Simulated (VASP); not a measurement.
# HfS2 (P-3m1) in VASP: vibrations by perturbation theory with PBE

Aim: the vibrations by perturbation theory of HfS2 with PBE.

Program: VASP 6.6.1. These are calculated values, not measurements. Logs are shortened: lines on timing, memory, paths and dates and some standing lists are left out, and cuts for length are marked.

## 1. The cell of the first run

Symmetry: P-3m1, No. 164, trigonal system. Conventional cell: a = 3.640 Å, b = 3.640 Å, c = 6.056 Å, α = 90.00°, β = 90.00°, γ = 120.00°. Within 3.4 Å of Hf (site symmetry -3m) lie 6 S at 2.54 Å. S (site symmetry 3m) has 3 Hf at 2.54 Å within 3.4 Å.

## 2. Vibrations by perturbation theory, PBE

The input, INCAR:

```
PREC = Accurate
ENCUT = 500
EDIFF = 1E-8
ISMEAR = 0
SIGMA = 0.1
LREAL = F
LASPH = T
NELM = 120
ALGO = Normal
ISIF = 2
LWAVE = F
LCHARG = F
GGA = PE
IBRION = 8
NSW = 1
GGA_COMPAT = F
```

The input, KPOINTS:

```
regular mesh
0
Gamma
  6 6 3
```

The input, POSCAR:

```
HfS2
1.0
    3.6396641800      0.0000000000      0.0000000000
   -1.8198320900      3.1520416400      0.0000000000
    0.0000000000      0.0000000000      6.0555624700
Hf S
1 2
Direct
    0.0000000000      0.0000000000      0.0000000000
    0.6666666667      0.3333333333      0.7639520500
    0.3333333333      0.6666666667      0.2360479500
```

Potentials or basis: VASP PAW PBE potentials, release 64 (Hf_pv, S).

Run with:

```console
$ cat potpaw_PBE.64/Hf_pv/POTCAR potpaw_PBE.64/S/POTCAR > POTCAR
$ mpirun -np 1 vasp_std > vasp.out
```

OUTCAR:

```text
PREC = Accurate
   ENCUT = 500
   EDIFF = 1E-8
   ISMEAR = 0
   LREAL = F
   LASPH = T
   NELM = 120
   ISIF = 2
   GGA = PE
   IBRION = 8
   NSW = 1

 ion  position               nearest neighbor table
   1  0.000  0.000  0.000-   3 2.54   2 2.54   3 2.54   2 2.54   2 2.54   3 2.54
   2  0.667  0.333  0.764-   1 2.54   1 2.54   1 2.54
   3  0.333  0.667  0.236-   1 2.54   1 2.54   1 2.54

  LATTYP: Found a hexagonal cell.
 ALAT       =     3.6396641800
 C/A-ratio  =     1.6637695596

  Lattice vectors:

 A1 = (   3.6396641800,   0.0000000000,   0.0000000000)
 A2 = (  -1.8198320900,   3.1520416400,   0.0000000000)
 A3 = (   0.0000000000,   0.0000000000,   6.0555624700)

Analysis of symmetry for initial positions (statically):
=====================================================================
 Subroutine PRICEL returns:
 Original cell was already a primitive cell.

 Routine SETGRP: Setting up the symmetry group for a
 hexagonal supercell.

 Subroutine GETGRP returns: Found 12 space group operations
 (whereof 12 operations were pure point group operations)
 out of a pool of 24 trial point group operations.

The static configuration has the point symmetry D_3d.

Analysis of symmetry for dynamics (positions and initial velocities):
=====================================================================
 Subroutine PRICEL returns:
 Original cell was already a primitive cell.

 Routine SETGRP: Setting up the symmetry group for a
 hexagonal supercell.

 Subroutine GETGRP returns: Found 12 space group operations
 (whereof 12 operations were pure point group operations)
 out of a pool of 24 trial point group operations.

The dynamic configuration has the point symmetry D_3d.

 Subroutine INISYM returns: Found 12 space group operations
 (whereof 12 operations are pure point group operations),
 and found     1 'primitive' translations
[... 471 lines left out ...]

 POSITION                                       TOTAL-FORCE (eV/Angst)
 -----------------------------------------------------------------------------------
      0.00000      0.00000      0.00000         0.000000      0.000000      0.000000
      1.81983      1.05068      4.62616         0.000000     -0.000000     -0.142090
     -0.00000      2.10136      1.42940        -0.000000      0.000000      0.142090
 -----------------------------------------------------------------------------------
    total drift:                                0.000000     -0.000000     -0.000000

  FREE ENERGIE OF THE ION-ELECTRON SYSTEM (eV)
  ---------------------------------------------------
  free  energy   TOTEN  =       -22.9006742964 eV

  energy  without entropy=      -22.9006742964  energy(sigma->0) =      -22.90067430

[... ionic steps 2 to 3 ...]

--------------------------------------- Ionic step        4  -------------------------------------------

------------------------ aborting loop because EDIFF is reached ----------------------------------------
[... 11 lines left out ...]
[... ionic steps 8 to 8 ...]

--------------------------------------- Ionic step        9  -------------------------------------------

 Free energy of the ion-electron system (eV)
  ---------------------------------------------------
  ---------------------------------------------------
  free energy    TOTEN  =        -0.12574826 eV

  energy without entropy =       -0.12574826

------------------------ aborting loop because EDIFF is reached ----------------------------------------

 INTERNAL STRAIN TENSOR  FOR ION    2  DIRECTION 3   (eV/Angst):
 -----------------------------------------------------------------------------
    10.26757  0.00000 -0.00000
     0.00000 10.26757  0.00000
    -0.00000  0.00000 16.28318

 INTERNAL STRAIN TENSOR FOR ION    3 for displacements in x,y,z  (eV/Angst):
          X           Y           Z          XY          YZ          ZX
  --------------------------------------------------------------------------------
  x     0.00000     0.00000     0.00000     3.71966     0.00000   -10.47244
  y     3.71966    -3.71966     0.00000     0.00000   -11.41300     0.00000
  z   -10.26757   -10.26757   -16.28318     0.00000    -0.00000     0.00000

 SECOND DERIVATIVES (NOT SYMMETRIZED)
 ------------------------------------
               1X          1Y          1Z          2X          2Y          2Z          3X          3Y          3Z
  1X    -3.645763    0.000000    0.000000    1.822882    0.000000    0.000000    1.822882    0.000000    0.000000
  1Y     0.000000   -3.645763    0.000000    0.000000    1.822882    0.000000    0.000000    1.822882    0.000000
  1Z     0.000000    0.000000  -15.808681    0.000000    0.000000    7.904341    0.000000    0.000000    7.904341
  2X     1.833324    0.000000    0.000000   -4.863718    0.000000    0.000000    3.030394    0.000000    0.000000
  2Y     0.000000    1.833324    0.000000    0.000000   -4.863718    0.000000    0.000000    3.030394    0.000000
  2Z     0.000000   -0.000000    7.907889    0.000000    0.000000  -10.079048    0.000000    0.000000    2.171159
  3X     1.833324    0.000000    0.000000    3.030394    0.000000    0.000000   -4.863718    0.000000    0.000000
  3Y     0.000000    1.833324    0.000000    0.000000    3.030394    0.000000    0.000000   -4.863718    0.000000
  3Z     0.000000   -0.000000    7.907889    0.000000    0.000000    2.171159    0.000000    0.000000  -10.079048

 Eigenvectors and eigenvalues of the dynamical matrix
 ----------------------------------------------------

   1 f  =    9.662735 THz    60.712752 2PiTHz  322.314131 cm-1    39.961841 meV
             X         Y         Z           dx          dy          dz
      0.000000  0.000000  0.000000     0.000000   -0.000000   -0.000000
      1.819832  1.050681  4.626159     0.000000   -0.000000   -0.707107
     -0.000000  2.101361  1.429403    -0.000000    0.000000    0.707107
[... 43 lines left out ...]
   9 f/i=    0.005478 THz     0.034416 2PiTHz    0.182710 cm-1     0.022653 meV
             X         Y         Z           dx          dy          dz
      0.000000  0.000000  0.000000    -0.837481    0.188162   -0.000000
      1.819832  1.050681  4.626159    -0.353957    0.079526   -0.000000
     -0.000000  2.101361  1.429403    -0.353957    0.079526   -0.000000

--------------------------------------------------------------------------------------------------------

 ELASTIC MODULI CONTR FROM IONIC RELAXATION (kBar)
 Direction    XX          YY          ZZ          XY          YZ          ZX
 --------------------------------------------------------------------------------
 XX        -477.7821   -316.0982   -629.5009     -0.0000    248.0464      0.0000
 YY        -316.0982   -477.7821   -629.5009      0.0000   -248.0464     -0.0000
 ZZ        -629.5009   -629.5009   -998.3154     -0.0000     -0.0000      0.0000
 XY          -0.0000      0.0000     -0.0000    -80.8420      0.0000    227.6047
 YZ         248.0464   -248.0464     -0.0000      0.0000   -761.0775     -0.0000
 ZX           0.0000     -0.0000      0.0000    227.6047     -0.0000   -640.8046
 --------------------------------------------------------------------------------
```

stdout:

```text
POSCAR found type information on POSCAR HfS
 POSCAR found :  2 types and       3 ions
 scaLAPACK will be used
 LDA part: xc-table for (Slater+PW92), standard interpolation
 POSCAR, INCAR and KPOINTS ok, starting setup
 FFT: planning ... GRIDC
 FFT: planning ... GRID_SOFT
 FFT: planning ... GRID
 WAVECAR not read
 entering main loop
 Linear response reoptimize wavefunctions to high precision
 Linear response DOF=           4
 Linear response progress:
 first order change of Fermi-energy  -0.96027E-03
 force on displaced ion       1 direction 1 :  -3.646   0.000   0.000
 Linear response progress:
 first order change of Fermi-energy   0.31046E-02
 force on displaced ion       1 direction 3 :  -0.000  -0.000 -15.809
 Linear response progress:
 first order change of Fermi-energy   0.28829E-02
 force on displaced ion       2 direction 1 :  -4.864  -0.000  -0.000
 Linear response progress:
 first order change of Fermi-energy   0.14085E+01
 force on displaced ion       2 direction 3 :  -0.000  -0.000 -10.079
 Linear response finished
```

Run time: 3.4 min. Hardware: 1 thread of AMD EPYC 7R13 (Zen 3), shared host; peak memory 0.29 GiB.

Results:

```yaml
Highest_phonon_frequency_at_Γ_LO-TO_splitting_left_out: 322 cm⁻¹
```

Phonon frequencies in cm⁻¹ (negative: imaginary):
```tsv
q point	frequencies
(0.000, 0.000, 0.000)	0 0 0 145 145 259 259 302 322
```

Caveat: the cell stands under pressure or tension, which shifts response properties; spin-orbit coupling is left out, which moves the levels of the heavy elements.
